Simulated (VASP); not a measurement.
Input of a VASP 6.6.1 run:

The input INCAR:

```
SYSTEM = Ni
PREC = Accurate ; ENCUT = 520
EDIFF = 1E-6 ; ISMEAR = 0
SIGMA = 0.1 ; LREAL = .False.
LASPH = .True. ; NELM = 100
ALGO = Fast ; ISIF = 2
LWAVE = .False. ; LCHARG = .False.
GGA = PE ; NBANDS = 11
```

Contents of KPOINTS:

```
Automatic mesh
0
Gamma
  28 28 28
  0 0 0
```

File POSCAR:

```
Ni
1.0
   -1.3962376085      1.3962376085      1.3962376085
    1.3962376085     -1.3962376085      1.3962376085
    1.3962376085      1.3962376085     -1.3962376085
Ni
1
Direct
    0.0000000000      0.0000000000      0.0000000000
```

Potentials or basis: VASP PAW PBE potentials, release 64 (Ni).

Launch:

```bash
$ cat potpaw_PBE.64/Ni/POTCAR > POTCAR
$ mpirun -np 1 vasp_std > vasp.out
```

(1) Estimate the band gap on the k mesh.

(2) What does it give for the pressure?

Answers

(1) zero (bands 5 and 6 overlap by 1.02 eV).

(2) 0.0 GPa.

Caveat: the run has no spin polarisation.

The PBE single point behind this needed 37 s (wall time) on one MPI rank of Intel Xeon 6975P-C (Granite Rapids). The host was shared with other jobs, which can slow a run.
